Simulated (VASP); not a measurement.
TaAlMo3, 5 atoms in the cell. Symmetry: Pm-3m, No. 221, cubic system. Conventional cell: a = 4.272 Å, b = 4.272 Å, c = 4.272 Å, α = 90.00°, β = 90.00°, γ = 90.00°. Ta (site symmetry m-3m) has 12 Mo at 3.02 Å and 8 Al at 3.70 Å within 4.0 Å. Within 2.8 Å of Al (site symmetry m-3m) lie 6 Mo at 2.14 Å. Mo (site symmetry 4/mmm) has 2 Al at 2.14 Å within 2.8 Å. The cell was generated, and may not be a known phase.

- Program: VASP 6.6.1
- Task: relaxation of cell and atoms
- Functional: PBE
- Potentials or basis: VASP PAW PBE potentials, release 64 (Ta_pv, Al, Mo_sv)
- Cutoff: 600 eV
- k mesh: 4 × 4 × 4
- Occupations: gaussian, width 0.1 eV
- Spin: no spin polarisation
- Dipole correction: no
- Further INCAR settings: ALGO = Normal; EDIFF = 1e-06; IBRION = 2; EDIFFG = -0.04; NSW = 90; ISIF = 3

Potentials or basis: VASP PAW PBE potentials, release 64 (Ta_pv, Al, Mo_sv).

The run is started by

```console
$ cat potpaw_PBE.64/Ta_pv/POTCAR potpaw_PBE.64/Al/POTCAR potpaw_PBE.64/Mo_sv/POTCAR > POTCAR
$ mpirun -np 1 vasp_std > vasp.out
```

Hardware: 1 thread of Intel(R) Xeon(R) Platinum 8488C (Sapphire Rapids) (shared host).

Question: How long does it take, and how much memory?

Answer: It took 2 min on 1 thread of Intel(R) Xeon(R) Platinum 8488C (Sapphire Rapids) (shared host), peak memory 0.22 GiB. Counts: scf iterations 68, k points 10, ion steps 5.
